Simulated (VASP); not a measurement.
Runs of VASP 6.6.1 on HgS. The structure is that of space group P3m1 (No. 156), or close to it. The cells are those of the table. 

| cell | gap on the mesh (eV) | largest force (eV/Å) |
| --- | --- | --- |
| a = 4.196, b = 4.196, c = 8.870 Å, angles 90.0, 90.0, 120.0°, 4 atoms | none | 1.07 |
| a = 4.196, b = 4.196, c = 7.870 Å, angles 90.0, 90.0, 120.0°, 4 atoms | none | 1.43 |
| a = 4.196, b = 4.196, c = 11.870 Å, angles 90.0, 90.0, 120.0°, 4 atoms | none | 1.21 |
| a = 4.196, b = 4.196, c = 9.870 Å, angles 90.0, 90.0, 120.0°, 4 atoms | none | (a) |

Alike in all rows: task single point; level PBEsol; potentials or basis VASP PAW PBE potentials, release 64 (Hg, S); no spin polarisation; k mesh 4 × 4 × 2; cutoff (eV) 400; smearing fermi-dirac 0.05 eV.

Q: Fill in the values left out.

A: (a) 1.18.

Caveats: all runs use coarse meshes; the PAW data sets were made with another functional, which shifts forces and pressure a little; spin-orbit coupling is left out, which moves the levels of the heavy elements.

A k mesh can miss the band edges, and the runs leave out spin-orbit coupling on Hg.

A gap of «none» marks levels without a gap at the run's occupations.

Run times: 4 timed runs behind this (PBEsol single point; inputs of 4 atoms) needed 47 to 84 s of wall time each, on one MPI rank of Intel Xeon 8259CL. Launch command: `mpirun -np 1 vasp_std > vasp.out`. The hosts were shared, so the times are rough.
